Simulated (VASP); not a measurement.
**Ru: relaxation of cell and atoms with PBEsol**

Ru:

```
Ru
1.0
     2.18082    0.00000    0.00000
    -1.09041    1.88865    0.00000
     0.00000    0.00000    2.03479
Ru
1
Direct
  0.00000 0.00000 0.00000
```

This isn't the form of Ru at room conditions, which is hcp.

| Quantity | Value |
| --- | --- |
| Program | VASP 6.6.1 |
| Task | relaxation of cell and atoms |
| Functional | PBEsol |
| Potentials or basis | VASP PAW PBE potentials, release 64 (Ru_pv) |
| Cutoff | 600 eV |
| k mesh | 20 × 20 × 19 |
| Occupations | fermi-dirac, width 0.1 eV |
| Spin | no spin polarisation |
| Target pressure | 520 GPa |
| Dipole correction | no |
| Further INCAR settings | ALGO = Normal; EDIFF = 1e-07; IBRION = 2; EDIFFG = -0.005; NSW = 32; ISIF = 3 |

The relaxed volume is 8.44 Å³/atom and the relaxed cell is a = 2.184 Å, b = 2.184 Å, c = 2.041 Å, α = 90.00°, β = 90.00°, γ = 120.00°. The space group after relaxing (to 0.1 Å) is P6/mmm (No. 191). The energy change on relaxing (the run minimises the enthalpy) is -179.4 meV/atom. The ionic steps are 9 and the pressure after relaxing is 520.0 GPa. The band gap on the k mesh is zero (bands 7 and 8 overlap by 8.32 eV).

The path:
```tsv
step	energy change (eV)	largest force (eV/Å)	pressure (GPa)	volume (Å³)
1	0.0000	0.0000	533.90	8.38
2	-2.4542	0.0000	344.09	9.29
3	-0.1936	0.0000	518.98	8.44
4	-0.1828	0.0000	519.76	8.44
5	-0.1792	0.0000	520.05	8.44
6	-0.1600	0.0000	521.38	8.43
7	-0.1765	0.0000	520.23	8.43
8	-0.2093	0.0000	517.74	8.44
9	-0.1794	0.0000	520.02	8.44
```

Final structure:
```cif
data_structure
_symmetry_space_group_name_H-M 'P 1'
_symmetry_Int_Tables_number 1
_cell_length_a 2.1844
_cell_length_b 2.1844
_cell_length_c 2.0413
_cell_angle_alpha 90.000
_cell_angle_beta 90.000
_cell_angle_gamma 120.000
_cell_volume 8.44
loop_
_atom_site_label
_atom_site_type_symbol
_atom_site_fract_x
_atom_site_fract_y
_atom_site_fract_z
_atom_site_occupancy
Ru1 Ru 0.00000 0.00000 0.00000 1
```

Levels at points of the mesh, in eV from the Fermi level:
```csv
k point,band 4,band 5,band 6,band 7,band 8,band 9,band 10,band 11
"(0.00, 0.00, 0.00)",-11.65,-10.48,-5.62,-5.62,4.41,4.41,10.39,13.27
"(0.50, 0.00, 0.00)",-12.30,-8.08,-2.12,1.60,2.98,4.88,10.39,16.72
```

Wall time 2.2 min on 1 thread of AMD EPYC 9R14 (Zen 4) (shared host), peak memory 0.14 GiB.

Caveat: the cell is relaxed towards a set pressure, so the run minimises the enthalpy, not the energy; atoms lie so close that the PAW spheres overlap strongly, which falsifies energies and pressures; the PAW data sets were made with another functional, which shifts forces and pressure a little.
